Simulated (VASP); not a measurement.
Write the native input for VASP 6.6.1 that does the following.

```
Task                   : single point
Functional             : PBE
Dispersion             : D3(BJ)
Potentials or basis    : VASP PAW PBE potentials, release 64 (Sb, Bi_d)
Cutoff                 : 400 eV
k mesh                 : 9 × 9 × 1
Occupations            : gaussian, width 0.02 eV
Spin                   : no spin polarisation
Dipole correction      : yes
Further INCAR settings : ALGO = Normal; EDIFF = 1e-06; NBANDS = 17; NELMDL = -8
```

The structure of BiSb lies in POSCAR:

```
BiSb
1.0
    4.0970368830      0.0000000000      0.0000000000
   -2.0485184415      3.5481380209      0.0000000000
    0.0000000000      0.0000000000     28.0000000000
Sb Bi
1 1
Direct
    0.3333333333      0.6666666667      0.5309111770
    0.6666666667      0.3333333333      0.4690888230
```

This cell differs from its parent crystal: biaxial strain -0.020, then relaxed in part.

These files were run (other wordings do the same):

INCAR

```
SYSTEM = BiSb
ALGO = Normal
DIPOL = 0.5 0.5 0.500
EDIFF = 1E-6
ENCUT = 400
GGA = PE
GGA_COMPAT = .False.
IDIPOL = 3
ISIF = 2
ISMEAR = 0
IVDW = 12
LASPH = .True.
LCHARG = .False.
LDIPOL = .True.
LREAL = .False.
LWAVE = .False.
NBANDS = 17
NELM = 120
NELMDL = -8
PREC = Accurate
SIGMA = 0.02
```

KPOINTS

```
k-points
0
Gamma
  9 9 1
  0 0 0
```

Potentials or basis: VASP PAW PBE potentials, release 64 (Sb, Bi_d).

Command:

```sh
$ cat potpaw_PBE.64/Sb/POTCAR potpaw_PBE.64/Bi_d/POTCAR > POTCAR
$ mpirun -np 1 vasp_std > vasp.out
```

It gave:

- Largest force: 0.034 eV/Å
- Band gap on the k mesh: 0.77 eV (least direct gap 1.04 eV)
- Dispersion energy per atom: -0.239 eV

Caveat: the cell differs from its parent crystal (biaxial strain -0.020, then relaxed in part); spin-orbit coupling is left out, which moves the levels of the heavy elements.

Wall time 75 s on 1 thread of Intel(R) Xeon(R) Processor (Emerald Rapids) (shared host), peak memory 0.38 GiB.
